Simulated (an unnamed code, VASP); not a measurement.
Two plane-wave programs on Nb

File INCAR:

```
  PREC = Accurate
  ENCUT = 500
  EDIFF = 1E-6
  ISMEAR = 0
  SIGMA = 0.15
  LREAL = False
  LASPH = True
  NELM = 120
  ALGO = Normal
  ISIF = 2
  LWAVE = False
  LCHARG = False
  GGA = PS
  NBANDS = 12
  GGA_COMPAT = False
```

The input KPOINTS:

```
Automatic mesh
0
Gamma
  20 20 20
```

POSCAR

```
Nb
1.0
    0.0000000000      2.0621250000      2.1678750000
    2.0621250000      0.0000000000      2.1678750000
    2.0621250000      2.0621250000      0.0000000000
Nb
1
Direct
    0.0000000000      0.0000000000      0.0000000000
```

Input for the unnamed code:

```yaml
crystal:
  lattice:
    - [0.0, 2.062125, 2.167875]
    - [2.062125, 0.0, 2.167875]
    - [2.062125, 2.062125, 0.0]
  atoms:
    - { symbol: Nb, position: [0.0, 0.0, 0.0] }
basis:
  ecutwfc: 420
kpoints:
  mp_grid: { grid: [20, 20, 20] }
hamiltonian:
  xc: pbesol
scf:
  occupations: { method: gaussian, width: 0.15 }
output:
  forces: true
  stress: true
  eigenvalues: true
  write_density: true
  write_potential: true
  elf: true
  volumetric_format: npy
```

Change from the starting cell: strain -0.025 along x and y, +0.025 along z, atoms carried along.

Alike in both runs: task single point; functional PBEsol; k mesh 20 × 20 × 20; occupations gaussian, width 0.15 eV; no spin polarisation.

```csv
,VASP,unnamed code
version,VASP 6.6.1,unnamed code
potentials or method,"VASP PAW PBE potentials, release 64 (Nb_sv)","scalar-relativistic, plane waves, PAW"
plane-wave cutoff (eV),500,420
valence electrons in the cell,13,13
```

|  | VASP | unnamed code | unnamed code less VASP |
| --- | --- | --- | --- |
| gap on the k mesh at the Fermi level (eV) | none | none | - |
| pressure (GPa) | -3.6 | -3.3 | +0.33 |
| traceless stress, the component that is largest in VASP (GPa) | 7.66 | 7.69 | +0.039 |

VASP's potentials were made for PBE, not for PBEsol. A gap of «none» marks a metal or a gap that the smearing closes. With one functional, cell and mesh, what is left measures potentials, basis and numerics.

Cost of the runs:

- unnamed code: 7.2 s of wall time on 1 thread of an Arm Neoverse V2, started by `dft run input.yaml --threads 1 --pin off --max-ram 2560MiB --backend cpu --events-out ev --progress --plain --runs-dir out`.

Each run was timed once on a shared host, so it is rough. A time includes anything else that the run computed. The unnamed code was a development build. These times show the scale of the cost.
